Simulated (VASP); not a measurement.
# LaSiO (P-6m2) in VASP: relaxation of cell and atoms with PBE

Aim: the relaxation of cell and atoms of LaSiO with PBE.

All numbers are computed with VASP 6.6.1; they aren't measurements. Logs are shortened: lines on timing, memory, paths and dates and some standing lists are left out, and cuts for length are marked.

## (1) The cell of the first run

The structure is hexagonal, space group P-6m2 (No. 187). Conventional cell: a = 3.905 Å, b = 3.905 Å, c = 3.824 Å, α = 90.00°, β = 90.00°, γ = 120.00°. La (site symmetry -6m2) has 6 O at 2.96 Å and 6 Si at 2.96 Å and 8 La at 3.82 to 3.91 Å within 4.0 Å. Within 3.0 Å of Si (site symmetry -6m2) lie 3 O at 2.25 Å and 6 La at 2.96 Å. Within 3.0 Å of O (site symmetry -6m2) lie 3 Si at 2.25 Å and 6 La at 2.96 Å.

The cell was generated, and may not be a known phase.

## (2) Relaxation of cell and atoms, PBE

INCAR

```
ALGO = Normal
EDIFF = 1E-7
EDIFFG = -0.04
ENCUT = 600
GGA = PE
GGA_COMPAT = F
IBRION = 2
ISIF = 3
ISMEAR = 0
LASPH = T
LCHARG = F
LMAXMIX = 6
LREAL = F
LWAVE = F
NELM = 200
NELMIN = 4
NSW = 90
PREC = Accurate
SIGMA = 0.1
```

KPOINTS

```
k-points
0
Gamma
  6 6 4
```

POSCAR

```
LaSiO
1.0
    3.9052286400      0.0000000000      0.0000000000
   -1.9526143200      3.3820272100      0.0000000000
    0.0000000000      0.0000000000      3.8239399100
La Si O
1 1 1
Direct
    0.0000000000      0.0000000000      0.5000000000
    0.6666666700      0.3333333300      0.0000000000
    0.3333333300      0.6666666700      0.0000000000
```

Potentials or basis: VASP PAW PBE potentials, release 64 (La, Si, O).

Started as:

```
$ cat potpaw_PBE.64/La/POTCAR potpaw_PBE.64/Si/POTCAR potpaw_PBE.64/O/POTCAR > POTCAR
$ mpirun -np 1 vasp_std > vasp.out
```

OUTCAR:

```text
EDIFF = 1E-7
   EDIFFG = -0.04
   ENCUT = 600
   GGA = PE
   IBRION = 2
   ISIF = 3
   ISMEAR = 0
   LASPH = T
   LREAL = F
   NELM = 200
   NELMIN = 4
   NSW = 90
   PREC = Accurate

 ion  position               nearest neighbor table
   1  0.000  0.000  0.500-   2 2.96   2 2.96   2 2.96   2 2.96   2 2.96   2 2.96
   2  0.667  0.333  0.000-   3 2.25   3 2.25   3 2.25   1 2.96   1 2.96   1 2.96   1 2.96   1 2.96
                             1 2.96
   3  0.333  0.667  0.000-   2 2.25   2 2.25   2 2.25

  LATTYP: Found a hexagonal cell.
 ALAT       =     3.9052286400
 C/A-ratio  =     0.9791846426

  Lattice vectors:

 A1 = (   3.9052286400,   0.0000000000,   0.0000000000)
 A2 = (  -1.9526143200,   3.3820272100,   0.0000000000)
 A3 = (   0.0000000000,   0.0000000000,   3.8239399100)

Analysis of symmetry for initial positions (statically):
=====================================================================
 Subroutine PRICEL returns:
 Original cell was already a primitive cell.

 Routine SETGRP: Setting up the symmetry group for a
 hexagonal supercell.

 Subroutine GETGRP returns: Found 12 space group operations
 (whereof 12 operations were pure point group operations)
 out of a pool of 24 trial point group operations.

The static configuration has the point symmetry D_3h.

Analysis of symmetry for dynamics (positions and initial velocities):
=====================================================================
 Subroutine PRICEL returns:
 Original cell was already a primitive cell.

 Routine SETGRP: Setting up the symmetry group for a
 hexagonal supercell.

 Subroutine GETGRP returns: Found 12 space group operations
 (whereof 12 operations were pure point group operations)
 out of a pool of 24 trial point group operations.

The dynamic configuration has the point symmetry D_3h.

 Subroutine INISYM returns: Found 12 space group operations
 (whereof 12 operations are pure point group operations),
 and found     1 'primitive' translations

----------------------------------------------------------------------------------------

                                     Primitive cell

  volume of cell :      50.5050

  direct lattice vectors                    reciprocal lattice vectors
     3.905228640  0.000000000  0.000000000     0.256066953  0.147840324  0.000000000
    -1.952614320  3.382027210  0.000000000     0.000000000  0.295680649  0.000000000
     0.000000000  0.000000000  3.823939910     0.000000000  0.000000000  0.261510386

  length of vectors
     3.905228640  3.905228640  3.823939910     0.295680649  0.295680649  0.261510386

  position of ions in fractional coordinates (direct lattice)
[... 75 lines left out ...]
   ENCUT  =  600.0 eV  44.10 Ry    6.64 a.u.   7.80  7.80  7.64*2*pi/ulx,y,z
   NELM   =    200;   NELMIN=  4; NELMDL= -5     # of ELM steps
   EDIFF  = 0.1E-06   stopping-criterion for ELM
   LREAL  =      F    real-space projection
   EDIFFG = -.4E-01   stopping-criterion for IOM
   NSW    =     90    number of steps for IOM
   IBRION =      2    ionic relax: 0-MD 1-quasi-New 2-CG
   NFREE  =      1    steps in history (QN), initial steepest desc. (CG)
   ISIF   =      3    stress and relaxation
   ISYM   =      2    0-nonsym 1-usesym 2-fastsym
   POTIM  = 0.5000    time-step for ionic-motion
   TEBEG  =    0.0;   TEEND  =   0.0 temperature during run
   PSTRESS=    0.0 pullay stress
   NELECT =      21.0000    total number of electrons
   NUPDOWN=      -1.0000    fix difference up-down
   EMIN   =  10.00;   EMAX   =-10.00  energy-range for DOS
   EFERMI =   0.00;   METHOD = LEGACY
   ISMEAR =     0;   SIGMA  =   0.10  broadening in eV -4-tet -1-fermi 0-gaus
   EFERMI_NEDOS =   21; number of points for ismear=-14 and -15
   IALGO  =     38    algorithm
   IMIX   =      4    mixing-type and parameters
     AMIX     =   0.40;   BMIX     =  1.00
     AMIX_MAG =   1.60;   BMIX_MAG =  1.00
  volume/ion in A,a.u.               =      16.84       113.61
  Fermi-wavevector in a.u.,A,eV,Ry     =   1.221902  2.309060 20.314105  1.493045
  Thomas-Fermi vector in A             =   2.357068
   LORBIT       =      0    0 simple, 1 ext, 2 COOP (PROOUT), +10 PAW based schemes
   GGA     = PE    functional components
   LHFCALC =     F    Hartree Fock is set to
   AEXX    =    0.0000 exact exchange contribution
   IVDW    =     0    specifies the selected vdW correction
   LEPSILON=     F    determine dielectric tensor
   LRPA    =     F    only Hartree local field effects (RPA)
 conjugate gradient relaxation of ions
 non-spin polarized calculation
 Gauss-broadening in eV      SIGMA  =   0.10
  energy-cutoff  :      600.00
  volume of cell :       50.51
 maximum number of plane-waves:      1722
 NGX is ok and might be reduce to    32

--------------------------------------- Ionic step        1  -------------------------------------------

 number of electron      21.0000001 magnetization

 Free energy of the ion-electron system (eV)
  ---------------------------------------------------
  ext. energy  EPLUGINS =         0.00000000
  ---------------------------------------------------
  free energy    TOTEN  =       -17.81383137 eV

  energy without entropy =      -17.80738516  energy(sigma->0) =      -17.81060827

------------------------ aborting loop because EDIFF is reached ----------------------------------------

  FORCE on cell =-STRESS in cart. coord.  units (eV):
  Direction    XX          YY          ZZ          XY          YZ          ZX
  --------------------------------------------------------------------------------------
  -------------------------------------------------------------------------------------
  Total        1.4977440      1.4977440      3.9459536     -0.0000000      0.0000000     -0.0000000
  in kB       47.5131190     47.5131190    125.1779802     -0.0000000      0.0000000     -0.0000000
  external PRESSURE =      73.4014061 kB  Pullay stress =       0.0000000 kB
[... 246 lines left out ...]
--------------------------------------- Ionic step        8  -------------------------------------------

 number of electron      21.0000000 magnetization

 Free energy of the ion-electron system (eV)
  ---------------------------------------------------
  ext. energy  EPLUGINS =         0.00000000
  ---------------------------------------------------
  free energy    TOTEN  =       -17.97790068 eV

  energy without entropy =      -17.96188907  energy(sigma->0) =      -17.96989488

 E-fermi :   9.2548     XC(G=0): -10.5964

 val. band max:        9.2428716219   @ k =   0.3333   0.0000   0.2500
 cond. band min:       9.2748767700   @ k =   0.0000   0.0000   0.2500
 fundamental gap:      0.0320051482
 Fermi energy:         9.2547846273

 k-point     1 :       0.0000    0.0000    0.0000
  band No.  band energies     occupation
      1     -23.7423      2.00000
      2     -10.2594      2.00000
      3      -7.5381      2.00000
      4      -7.1072      2.00000
      5      -7.1072      2.00000
      6       2.4426      2.00000
      7       3.6935      2.00000
      8       3.6935      2.00000
      9       4.5991      2.00000
     10       7.6875      2.00000
     11       9.5949      0.00000
     12       9.5949      0.00000
     13      10.3812      0.00000
     14      10.7442      0.00000
[... 368 lines left out ...]
  FREE ENERGIE OF THE ION-ELECTRON SYSTEM (eV)
  ---------------------------------------------------
  free  energy   TOTEN  =       -17.9779006805 eV

  energy  without entropy=      -17.9618890745  energy(sigma->0) =      -17.96989488

 reached required accuracy - stopping structural energy minimisation
```

Wall time 3.3 min (1 thread of Intel Xeon 8481C, shared host); peak memory 0.2 GiB.

Results:

| Property | Result |
| --- | --- |
| Free energy | -17.9779 eV |
| Relaxed volume | 18.09 Å³/atom |
| Relaxed cell | a = 3.852 Å, b = 3.852 Å, c = 4.224 Å, α = 90.00°, β = 90.00°, γ = 120.00° |
| Space group after relaxing (to 0.1 Å) | P-6m2 (No. 187) |
| Energy gained by relaxing | 54.7 meV/atom |
| Ionic steps | 8 |
| Pressure after relaxing | 0.0 GPa |
| Band gap on the k mesh | zero (an odd number of electrons rules out a gap without spin polarisation) |

Step by step:
| step | energy change (eV) | largest force (eV/Å) | pressure (GPa) | volume (Å³) |
| --- | --- | --- | --- | --- |
| 1 | 0.0000 | 0.0000 | 7.34 | 50.51 |
| 2 | -0.1174 | 0.0000 | -2.51 | 56.33 |
| 3 | -0.1236 | 0.0000 | -0.94 | 55.16 |
| 4 | -0.1454 | 0.0000 | -0.46 | 54.79 |
| 5 | -0.1631 | 0.0000 | 0.38 | 54.07 |
| 6 | -0.1634 | 0.0000 | 0.52 | 53.94 |
| 7 | -0.1637 | 0.0000 | -0.39 | 54.51 |
| 8 | -0.1641 | 0.0000 | -0.01 | 54.27 |

Final structure:
```xyz
3
Lattice="3.8518 0.0000 0.0000 -1.9259 3.3357 0.0000 0.0000 0.0000 4.2237" Properties=species:S:1:pos:R:3 pbc="T T T"
La    3.8518    0.0000    2.1118
Si    1.9259    1.1119    0.0000
O     0.0000    2.2238    0.0000
```

Caveat: the k points lie up to 0.37 Å⁻¹ apart in the final cell, too coarse for converged energies and pressures of a metal; spin-orbit coupling is left out, which moves the levels of the heavy elements; an odd number of electrons without spin polarisation forces a metal; a magnetic or distorted state may lie lower.

The gap in the log of VASP goes by the Fermi energy; the results here count the filled bands.